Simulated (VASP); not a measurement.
# CoO (P1) in VASP: single point with PBE+U

Aim: the single point of CoO with PBE+U.

Everything below comes from runs of VASP 6.6.1. Logs are shortened: lines on timing, memory, paths and dates and some standing lists are left out, and cuts for length are marked.

### 1 The cell of the first run

The typed cell holds 4 atoms: a = 5.268 Å, b = 5.268 Å, c = 5.268 Å, α = 33.56°, β = 33.56°, γ = 33.56°.

### 2 Single point, PBE+U, collinear spin, antiferromagnetic start

Contents of INCAR:

```
PREC     = Accurate       # precision mode
ENCUT    = 600            # plane-wave cutoff, eV
EDIFF    = 1E-6           # SCF threshold, eV
ISMEAR   = -1             # smearing method
SIGMA    = 0.1            # smearing width, eV
LREAL    = F              # projectors in reciprocal space
LASPH    = T              # aspherical terms in the spheres
NELM     = 200            # most SCF steps
ALGO     = Normal         # electronic algorithm
ISIF     = 2              # what is computed and relaxed
LWAVE    = F              # write WAVECAR
LCHARG   = F              # write CHGCAR
ISPIN    = 2              # spin polarisation
MAGMOM   = 2.7 -2.7 0 0   # initial moments
LORBIT   = 11             # projections on sites
LMAXMIX  = 4              # l up to which the mixer works
LDAU     = T              # DFT+U
LDAUTYPE = 2            
LDAUL    = 2 -1           # shell
LDAUU    = 4 0            # U, eV
LDAUJ    = 0 0          
LDAUPRINT= 1            
GGA      = PE             # functional
NBANDS   = 27             # bands
GGA_COMPAT= F
```

Contents of KPOINTS:

```
Automatic mesh
0
Gamma
  3 3 3
```

Contents of POSCAR:

```
CoO
1.0
    4.3010000000      2.1505000000      2.1505000000
    2.1505000000      4.3010000000      2.1505000000
    2.1505000000      2.1505000000      4.3010000000
Co O
2 2
Direct
    0.0000000000      0.0000000000      0.0000000000
    0.5000000000      0.5000000000      0.5000000000
    0.2824000000      0.2298000000      0.2704000000
    0.7494000000      0.7483000000      0.7487000000
```

Potentials or basis: VASP PAW PBE potentials, release 64 (Co, O).

Launch:

```console
$ cat potpaw_PBE.64/Co/POTCAR potpaw_PBE.64/O/POTCAR > POTCAR
$ mpirun -np 1 vasp_std > vasp.out
```

OUTCAR:

```text
PREC = Accurate
   ENCUT = 600
   EDIFF = 1E-6
   ISMEAR = -1
   LREAL = F
   LASPH = T
   NELM = 200
   ISIF = 2
   ISPIN = 2
   LORBIT = 11
   GGA = PE

 ion  position               nearest neighbor table
   1  0.000  0.000  0.000-   3 2.01   3 2.04   3 2.13   4 2.14   4 2.14   4 2.14   2 3.04   2 3.04
                             2 3.04   2 3.04   2 3.04   2 3.04
   2  0.500  0.500  0.500-   4 2.16   4 2.16   4 2.16   3 2.18   3 2.27   3 2.29   1 3.04   1 3.04
                             1 3.04   1 3.04   1 3.04   1 3.04
   3  0.282  0.230  0.270-   1 2.01   1 2.04   1 2.13   2 2.18   2 2.27   2 2.29
   4  0.749  0.748  0.749-   1 2.14   1 2.14   1 2.14   2 2.16   2 2.16   2 2.16

  LATTYP: Found a trigonal (rhomboedric) cell.
 ALAT       =     5.2676276919
 COS(alpha) =     0.8333333333

  Lattice vectors:

 A1 = (   4.3010000000,   2.1505000000,   2.1505000000)
 A2 = (   2.1505000000,   4.3010000000,   2.1505000000)
 A3 = (   2.1505000000,   2.1505000000,   4.3010000000)

Analysis of symmetry for initial positions (statically):
=====================================================================
 Subroutine PRICEL returns:
 Original cell was already a primitive cell.

 Routine SETGRP: Setting up the symmetry group for a
 trigonal (rhombohedral) supercell.

 Subroutine GETGRP returns: Found  1 space group operations
 (whereof  1 operations were pure point group operations)
 out of a pool of 12 trial point group operations.

The static configuration has the point symmetry C_1 .

Analysis of symmetry for dynamics (positions and initial velocities):
=====================================================================
 Subroutine PRICEL returns:
 Original cell was already a primitive cell.

 Routine SETGRP: Setting up the symmetry group for a
 trigonal (rhombohedral) supercell.

 Subroutine GETGRP returns: Found  1 space group operations
 (whereof  1 operations were pure point group operations)
 out of a pool of 12 trial point group operations.

The dynamic configuration has the point symmetry C_1 .

Analysis of structural, dynamic, and magnetic symmetry:
=====================================================================
 Subroutine PRICEL returns:
 Original cell was already a primitive cell.

 Routine SETGRP: Setting up the symmetry group for a
 trigonal (rhombohedral) supercell.

 Subroutine GETGRP returns: Found  1 space group operations
 (whereof  1 operations were pure point group operations)
[... 202 lines left out ...]
  o =  0.9984  v =  0.0000  0.0000  0.0000  0.0000  0.0000 -0.0025  0.0083  0.8078  0.0008 -0.5894      0.0000  0.0000  0.0000  0.0000  0.0000  0.0000  0.0000  0.0000  0.0000  0.0000
  o =  1.0023  v =  0.0000  0.0000  0.0000  0.0000  0.0000  0.0351  0.0272 -0.5887 -0.0265 -0.8067      0.0000  0.0000  0.0000  0.0000  0.0000  0.0000  0.0000  0.0000  0.0000  0.0000

 number of electron      29.9999994 magnetization       0.0000936

 Free energy of the ion-electron system (eV)
  ---------------------------------------------------
  ext. energy  EPLUGINS =         0.00000000
  ---------------------------------------------------
  free energy    TOTEN  =       -23.06997808 eV

  energy without entropy =      -22.99944102  energy(sigma->0) =      -23.03470955

 E-fermi :   7.2205     XC(G=0): -12.1877

 val. band max:        7.2194448576   @ k =  -0.3333   0.3333   0.0000
 cond. band min:       7.2472000840   @ k =   0.3333   0.0000  -0.3333
 fundamental gap:      0.0277552263
 Fermi energy:         7.2204939638

 spin component 1

 k-point     1 :       0.0000    0.0000    0.0000
  band No.  band energies     occupation
      1     -12.0474      1.00000
      2     -10.7884      1.00000
      3      -0.2102      1.00000
      4       0.9316      1.00000
      5       0.9941      1.00000
      6       2.1499      1.00000
[... 409 lines left out ...]
     26      23.0573      0.00000
     27      23.4345      0.00000
 Fermi energy:         7.2204939638

 spin component 2

 k-point     1 :       0.0000    0.0000    0.0000
  band No.  band energies     occupation
      1     -12.0744      1.00000
      2     -10.8383      1.00000
      3      -0.3445      1.00000
      4       1.0885      1.00000
      5       1.3307      1.00000
      6       2.6930      1.00000
[... 409 lines left out ...]
     26      23.1118      0.00000
     27      23.7582      0.00000

------------------------ aborting loop because EDIFF is reached ----------------------------------------

  FORCE on cell =-STRESS in cart. coord.  units (eV):
  Direction    XX          YY          ZZ          XY          YZ          ZX
  --------------------------------------------------------------------------------------
  -------------------------------------------------------------------------------------
  Total       -0.0926398     -1.7328006     -0.3153352      0.1501635      0.1654752      0.1186157
  in kB       -3.7310387    -69.7880134    -12.7000292      6.0477907      6.6644613      4.7772106
  external PRESSURE =     -28.7396938 kB  Pullay stress =       0.0000000 kB

 VOLUME and BASIS-vectors are now :
 -----------------------------------------------------------------------------
  energy-cutoff  :      600.00
  volume of cell :       39.78
      direct lattice vectors                 reciprocal lattice vectors
     4.301000000  2.150500000  2.150500000     0.348756103 -0.116252034 -0.116252034
     2.150500000  4.301000000  2.150500000    -0.116252034  0.348756103 -0.116252034
     2.150500000  2.150500000  4.301000000    -0.116252034 -0.116252034  0.348756103

 POSITION                                       TOTAL-FORCE (eV/Angst)
 -----------------------------------------------------------------------------------
      0.00000      0.00000      0.00000         0.565370      0.045462      0.423533
      4.30100      4.30100      4.30100         0.214505      0.079271      0.185712
      2.29028      2.17717      2.26448        -1.194737     -0.695306     -1.042491
      6.44247      6.44010      6.44096         0.414861      0.570573      0.433247
 -----------------------------------------------------------------------------------
    total drift:                                0.000356      0.000168      0.000339

  FREE ENERGIE OF THE ION-ELECTRON SYSTEM (eV)
  ---------------------------------------------------
  free  energy   TOTEN  =       -23.0699780751 eV

  energy  without entropy=      -22.9994410208  energy(sigma->0) =      -23.03470955

 total charge

# of ion       s       p       d       tot
------------------------------------------
    1        0.311   0.392   7.159   7.863
    2        0.275   0.308   7.136   7.719
    3        1.550   3.446   0.000   4.996
    4        1.550   3.437   0.000   4.987
--------------------------------------------------
tot          3.686   7.583  14.296  25.565

 magnetization (x)

# of ion       s       p       d       tot
------------------------------------------
    1        0.009   0.005   2.670   2.684
    2       -0.003  -0.000  -2.644  -2.648
    3        0.003  -0.024   0.000  -0.021
    4        0.001  -0.048   0.000  -0.047
--------------------------------------------------
tot          0.010  -0.067   0.026  -0.032
```

OSZICAR:

```text
N       E                     dE             d eps       ncg     rms          rms(c)
DAV:   1     0.268976245013E+03    0.26898E+03   -0.14851E+04  1512   0.151E+03
DAV:   2     0.386354398733E+01   -0.26511E+03   -0.23642E+03  1569   0.336E+02
[... 13 lines left out ...]
DAV:  62    -0.230699700715E+02   -0.24516E-05   -0.78337E-05  2193   0.552E-02    0.436E-03
DAV:  63    -0.230699737993E+02   -0.37278E-05   -0.93396E-05  1910   0.676E-02    0.320E-03
DAV:  64    -0.230699759945E+02   -0.21951E-05   -0.44813E-05  1941   0.459E-02    0.211E-03
DAV:  65    -0.230699772313E+02   -0.12369E-05   -0.14350E-04  2040   0.779E-02    0.230E-03
DAV:  66    -0.230699779215E+02   -0.69022E-06   -0.12843E-05  1940   0.262E-02    0.153E-03
DAV:  67    -0.230699780751E+02   -0.15358E-06   -0.11159E-06   815   0.878E-03
   1 F= -.23069978E+02 E0= -.23034710E+02  d E =-.705371E-01  mag=     0.0001
```

stdout:

```text
POSCAR found type information on POSCAR CoO
 POSCAR found :  2 types and       4 ions
 scaLAPACK will be used
 LDA part: xc-table for (Slater+PW92), standard interpolation
 POSCAR, INCAR and KPOINTS ok, starting setup
 FFT: planning ... GRIDC
 FFT: planning ... GRID_SOFT
 FFT: planning ... GRID
 WAVECAR not read
 entering main loop
```

It took 6.9 min on 1 thread of Intel Xeon 8481C, shared host; peak memory 0.34 GiB.

What came out:

```
Free energy                                           : -23.0700 eV
Pressure                                              : -2.9 GPa
Largest force                                         : 1.731 eV/Å
Band gap on the k mesh                                : zero (filled and empty bands overlap)
Net moment                                            : 0.00 μB per cell
Site moments                                          : Co +2.68, -2.65; O -0.02, -0.05 μB
Valence electrons inside the program's atomic spheres : Co 7.86, 7.72; O 5.00, 4.99
```

Forces in eV/Å, atoms in the order of the input:
```
Co   0.565  0.045  0.424
Co   0.215  0.079  0.186
O   -1.195 -0.695 -1.042
O    0.415  0.571  0.433
```

Levels at points of the mesh, in eV from the Fermi level:
Spin up:
```tsv
k point	band 11	band 12	band 13	band 14	band 15	band 16	band 17	band 18	band 19	band 20
(0.00, 0.00, 0.00)	-2.21	-2.05	-1.38	-1.32	-0.40	-0.19	1.45	2.74	3.09	5.54
```
Spin down:
```csv
k point,band 11,band 12,band 13,band 14,band 15,band 16,band 17,band 18,band 19,band 20
"(0.00, 0.00, 0.00)",-2.34,-2.15,-2.09,-1.57,-0.77,1.41,2.11,3.12,3.78,5.61
```

Eigenvalues of the final occupation matrices:
```
    site  spin  trace               eigenvalues
site 1 d     1   4.93  0.97 0.97 0.97 1.01 1.01
site 1 d     2   2.26  0.04 0.14 0.16 0.96 0.97
site 2 d     1   2.26  0.11 0.14 0.52 0.53 0.96
site 2 d     2   4.90  0.97 0.97 0.97 1.00 1.00
```

Caveat: the k points lie up to 0.81 Å⁻¹ apart, too coarse for converged energies, forces and pressures; forces of over 1 eV/Å act on the atoms, so gaps and moduli don't describe the material at rest. The state reached can hang on the start; a lower one may exist.

The gap in the log of VASP goes by the Fermi energy; the results here count the filled bands.